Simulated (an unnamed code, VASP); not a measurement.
## Two plane-wave programs on CdSe

```
Cd Se
1.0
     4.13863    0.00000    0.00000
    -2.06932    3.58416    0.00000
     0.00000    0.00000    7.26541
Cd Se
2 2
Direct
  0.33333 0.66667 0.00820
  0.66667 0.33333 0.50820
  0.33333 0.66667 0.36780
  0.66667 0.33333 0.86780
```

Change from the starting cell: strained cell.

Alike in both runs: functional PBEsol; k mesh 9 × 9 × 4; occupations gaussian, width 0.02 eV; no spin polarisation.

The unnamed code relaxed the structure, and its values are those at the end. VASP's run is a single point on that final structure, the one shown.

|  | VASP | unnamed code |
| --- | --- | --- |
| version | VASP 6.6.1 | unnamed code |
| potentials or method | VASP PAW PBE potentials, release 64 (Cd, Se) | scalar-relativistic, plane waves, PAW |
| plane-wave cutoff (eV) | 500 | 420 |
| valence electrons in the cell | 36 | 72 |

|  | VASP | unnamed code | unnamed code less VASP |
| --- | --- | --- | --- |
| gap on the k mesh at the Fermi level (eV) | 0.40 | 0.40 | -0.001 |
| least direct gap on the mesh (eV) | 0.40 | 0.40 | -0.001 |
| pressure (GPa) | 2.6 | 2.2 | -0.40 |
| rms of the force components (eV/Å) | 0.005 | 0.001 | -0.0040 |

VASP's potentials were made for PBE, not for PBEsol, and the unnamed code warns of the same on its side. VASP's potentials hold 36 valence electrons a cell and the unnamed code's 72, so a difference there can come from the potentials and not from the codes. The unnamed code's warnings: stress scf threshold loose.

Cost of the runs:

- unnamed code: 6.4 s of wall time on 4 threads of an Intel Xeon 6975P-C (Granite Rapids), started by `dft run input.yaml --threads 4 --pin off --max-ram 10240MiB --backend cpu --events-out ev --progress --plain --runs-dir out`.

Each time is that of a single run on a shared host, so it is rough. The unnamed code's time covers its whole relaxation, of 3 steps. The unnamed code was a development build.
